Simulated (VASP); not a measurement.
# Cu (Fm-3m) in VASP: single point with B3LYP5

Aim: the single point of Cu with B3LYP5.

Everything below comes from runs of VASP 6.6.1. Logs are shortened: lines on timing, memory, paths and dates and some standing lists are left out, and cuts for length are marked.

## (1) The cell of the first run

Symmetry: Fm-3m, No. 225, cubic system. The conventional cell has a = 3.686 Å, b = 3.686 Å, c = 3.686 Å, α = 90.00°, β = 90.00°, γ = 90.00°. Cu (site symmetry m-3m) has 12 Cu at 2.61 Å within 3.4 Å.

## (2) Single point, B3LYP5

POSCAR

```
Cu
1.0
    0.0000000000      1.8429501765      1.8429501765
    1.8429501765      0.0000000000      1.8429501765
    1.8429501765      1.8429501765      0.0000000000
Cu
1
Direct
    0.0000000000      0.0000000000      0.0000000000
```

INCAR.step1

```
SYSTEM = Cu
PREC     = Accurate       ! precision mode
ENCUT    = 520            ! plane-wave cutoff, eV
EDIFF    = 1E-5           ! SCF threshold, eV
ISMEAR   = -1             ! smearing method
SIGMA    = 0.05           ! smearing width, eV
LREAL    = .FALSE.        ! projectors in reciprocal space
LASPH    = .TRUE.         ! aspherical terms in the spheres
NELM     = 120            ! most SCF steps
ALGO     = Normal         ! electronic algorithm
ISIF     = 2              ! what is computed and relaxed
LWAVE    = .TRUE.         ! write WAVECAR
LCHARG   = .FALSE.        ! write CHGCAR
GGA      = PE             ! functional
NBANDS   = 12             ! bands
GGA_COMPAT= .FALSE.
```

INCAR.step2

```
SYSTEM = Cu
PREC     = Accurate       ! precision mode
ENCUT    = 520            ! plane-wave cutoff, eV
EDIFF    = 1E-6           ! SCF threshold, eV
ISMEAR   = -1             ! smearing method
SIGMA    = 0.05           ! smearing width, eV
LREAL    = .FALSE.        ! projectors in reciprocal space
LASPH    = .TRUE.         ! aspherical terms in the spheres
NELM     = 120            ! most SCF steps
ALGO     = Normal         ! electronic algorithm
ISIF     = 2              ! what is computed and relaxed
LWAVE    = .FALSE.        ! write WAVECAR
LCHARG   = .FALSE.        ! write CHGCAR
GGA      = B5             ! functional
LHFCALC  = .TRUE.         ! exact exchange
AEXX     = 0.2            ! exact-exchange fraction
AGGAX    = 0.72         
AGGAC    = 0.81         
ALDAC    = 0.19         
PRECFOCK = Normal       
ISTART   = 1            
NBANDS   = 12             ! bands
GGA_COMPAT= .FALSE.
```

KPOINTS

```
Automatic mesh
0
G
  7 7 7
  0 0 0
```

Potentials or basis: VASP PAW PBE potentials, release 64 (Cu).

Run with:

```
$ cat potpaw_PBE.64/Cu/POTCAR > POTCAR
$ cp INCAR.step1 INCAR
$ mpirun -np 1 vasp_std > vasp.out
$ cp INCAR.step2 INCAR
$ mpirun -np 1 vasp_std > vasp.out
```

OUTCAR:

```text
SYSTEM = Cu
   PREC = Accurate
   ENCUT = 520
   EDIFF = 1E-6
   ISMEAR = -1
   LREAL = .FALSE.
   LASPH = .TRUE.
   NELM = 120
   ISIF = 2
   GGA = B5
   LHFCALC = .TRUE.
   AEXX = 0.2
   PRECFOCK = Normal
   ISTART = 1

 ion  position               nearest neighbor table
   1  0.000  0.000  0.000-

  LATTYP: Found a face centered cubic cell.
 ALAT       =     3.6859003530

  Lattice vectors:

 A1 = (   0.0000000000,   1.8429501765,   1.8429501765)
 A2 = (   1.8429501765,   0.0000000000,   1.8429501765)
 A3 = (   1.8429501765,   1.8429501765,   0.0000000000)

Analysis of symmetry for initial positions (statically):
=====================================================================
 Subroutine PRICEL returns:
 Original cell was already a primitive cell.

 Routine SETGRP: Setting up the symmetry group for a
 face centered cubic supercell.

 Subroutine GETGRP returns: Found 48 space group operations
 (whereof 48 operations were pure point group operations)
 out of a pool of 48 trial point group operations.

The static configuration has the point symmetry O_h .

Analysis of symmetry for dynamics (positions and initial velocities):
=====================================================================
 Subroutine PRICEL returns:
 Original cell was already a primitive cell.

 Routine SETGRP: Setting up the symmetry group for a
 face centered cubic supercell.

 Subroutine GETGRP returns: Found 48 space group operations
 (whereof 48 operations were pure point group operations)
 out of a pool of 48 trial point group operations.

The dynamic configuration has the point symmetry O_h .

 Subroutine INISYM returns: Found 48 space group operations
 (whereof 48 operations are pure point group operations),
 and found     1 'primitive' translations

----------------------------------------------------------------------------------------

                                     Primitive cell

  volume of cell :      12.5190

  direct lattice vectors                    reciprocal lattice vectors
     0.000000000  1.842950177  1.842950177    -0.271304133  0.271304133  0.271304133
     1.842950177  0.000000000  1.842950177     0.271304133 -0.271304133  0.271304133
     1.842950177  1.842950177  0.000000000     0.271304133  0.271304133 -0.271304133
[... 87 lines left out ...]
   PSTRESS=    0.0 pullay stress
   NELECT =      11.0000    total number of electrons
   NUPDOWN=      -1.0000    fix difference up-down
   EMIN   =  10.00;   EMAX   =-10.00  energy-range for DOS
   EFERMI =   0.00;   METHOD = LEGACY
   ISMEAR =    -1;   SIGMA  =   0.05  broadening in eV -4-tet -1-fermi 0-gaus
   EFERMI_NEDOS =   21; number of points for ismear=-14 and -15
   IALGO  =     38    algorithm
   IMIX   =      1    mixing-type and parameters
     AMIX     =   0.40;   BMIX     =  1.00
     AMIX_MAG =   1.60;   BMIX_MAG =  1.00
  volume/ion in A,a.u.               =      12.52        84.48
  Fermi-wavevector in a.u.,A,eV,Ry     =   1.568010  2.963109 33.452033  2.458655
  Thomas-Fermi vector in A             =   2.670105
   LORBIT       =      0    0 simple, 1 ext, 2 COOP (PROOUT), +10 PAW based schemes
   GGA     = B5    functional components
   LHFCALC =     T    Hartree Fock is set to
   PRECFOCK=normal    Normal, Fast or Accurate (Low or Medium for compatibility)
   ENCUT4O =  -1.0   cutoff for four orbital integrals eV
   NKREDX  =     1    reduce k-point grid by
   NKREDY  =     1    reduce k-point grid by
   NKREDZ  =     1    reduce k-point grid by
   AEXX    =    0.2000 exact exchange contribution
   HFSCREEN=    0.0000 screening length (either q_TF or 0.3 A-1)
   HFSCREENC=   0.0000 screening length for correlation (either q_TF or 0.3 A-1)
   ENCUTFOCK=  -1.0 apply spherical cutoff to Coloumb kernel
   IVDW    =     0    specifies the selected vdW correction
   LEPSILON=     F    determine dielectric tensor
   LRPA    =     F    only Hartree local field effects (RPA)
 non-spin polarized calculation
  energy-cutoff  :      520.00
  volume of cell :       12.52
 maximum number of plane-waves:       345
  NGX = 16; NGY = 16; NGZ = 16

 number of electron      10.9999987 magnetization

 Free energy of the ion-electron system (eV)
  ---------------------------------------------------
  ext. energy  EPLUGINS =         0.00000000
  ---------------------------------------------------
  free energy    TOTEN  =        -3.25219726 eV

  energy without entropy =       -3.25100785  energy(sigma->0) =       -3.25160256

 E-fermi :   7.5614     XC(G=0):  -9.7619

 val. band max:        6.0086475140   @ k =   0.4286   0.2857   0.0000
 cond. band min:       7.5782255814   @ k =   0.4286   0.4286   0.0000
 fundamental gap:      1.5695780674
 Fermi energy:         7.5613888927

 k-point     1 :       0.0000    0.0000    0.0000
  band No.  band energies     occupation
      1      -2.8930      2.00000
      2       2.6513      2.00000
      3       2.6513      2.00000
      4       2.6513      2.00000
      5       3.3890      2.00000
      6       3.3890      2.00000
      7      30.7453      0.00000
      8      32.8939      0.00000
      9      32.8939      0.00000
     10      32.8939      0.00000
     11      35.5890      0.00000
     12      35.5890      0.00000
[... 271 lines left out ...]
 k-point    20 :      -0.2857    0.4286    0.1429
  band No.  band energies     occupation
      1       1.6797      2.00000
      2       1.9949      2.00000
      3       2.5443      2.00000
      4       3.4223      2.00000
      5       4.1246      2.00000
      6      12.8847      0.00000
      7      13.4393      0.00000
      8      16.1209      0.00000
      9      19.5836      0.00000
     10      32.1278      0.00000
     11      38.3900      0.00000
     12      38.4600      0.00000

------------------------ aborting loop because EDIFF is reached ----------------------------------------

  FORCE on cell =-STRESS in cart. coord.  units (eV):
  Direction    XX          YY          ZZ          XY          YZ          ZX
  --------------------------------------------------------------------------------------
  -------------------------------------------------------------------------------------
  Total        0.0321099      0.0321099      0.0321099      0.0000000     -0.0000000     -0.0000000
  in kB        4.1093976      4.1093976      4.1093976      0.0000000     -0.0000000     -0.0000000
  external PRESSURE =       4.1093976 kB  Pullay stress =       0.0000000 kB

 VOLUME and BASIS-vectors are now :
 -----------------------------------------------------------------------------
  energy-cutoff  :      520.00
  volume of cell :       12.52
      direct lattice vectors                 reciprocal lattice vectors
     0.000000000  1.842950177  1.842950177    -0.271304133  0.271304133  0.271304133
     1.842950177  0.000000000  1.842950177     0.271304133 -0.271304133  0.271304133
     1.842950177  1.842950177  0.000000000     0.271304133  0.271304133 -0.271304133

 POSITION                                       TOTAL-FORCE (eV/Angst)
 -----------------------------------------------------------------------------------
      0.00000      0.00000      0.00000         0.000000      0.000000      0.000000
 -----------------------------------------------------------------------------------
    total drift:                               -0.000000      0.000000      0.000000

  FREE ENERGIE OF THE ION-ELECTRON SYSTEM (eV)
  ---------------------------------------------------
  free  energy   TOTEN  =        -3.2521972619 eV

  energy  without entropy=       -3.2510078501  energy(sigma->0) =       -3.25160256
```

Wall time 14 min (1 thread of Oxide Virtual Turin-like, shared host); peak memory 0.1 GiB.

What came out:

| Property | Result |
| --- | --- |
| Free energy | -3.2522 eV |
| Pressure | 0.4 GPa |
| Band gap on the k mesh | zero (an odd number of electrons rules out a gap without spin polarisation) |

Levels at points of the mesh, in eV from the Fermi level:
| k point | band 4 | band 5 | band 6 | band 7 | band 8 | band 9 |
| --- | --- | --- | --- | --- | --- | --- |
| (0.00, 0.00, 0.00) | -4.91 | -4.17 | -4.17 | 23.18 | 25.33 | 25.33 |

Caveat: the k points lie up to 0.42 Å⁻¹ apart, too coarse for converged energies and pressures of a metal; the PAW data sets were made with another functional, which shifts forces and pressure a little.

The gap in the log of VASP goes by the Fermi energy; the results here count the filled bands.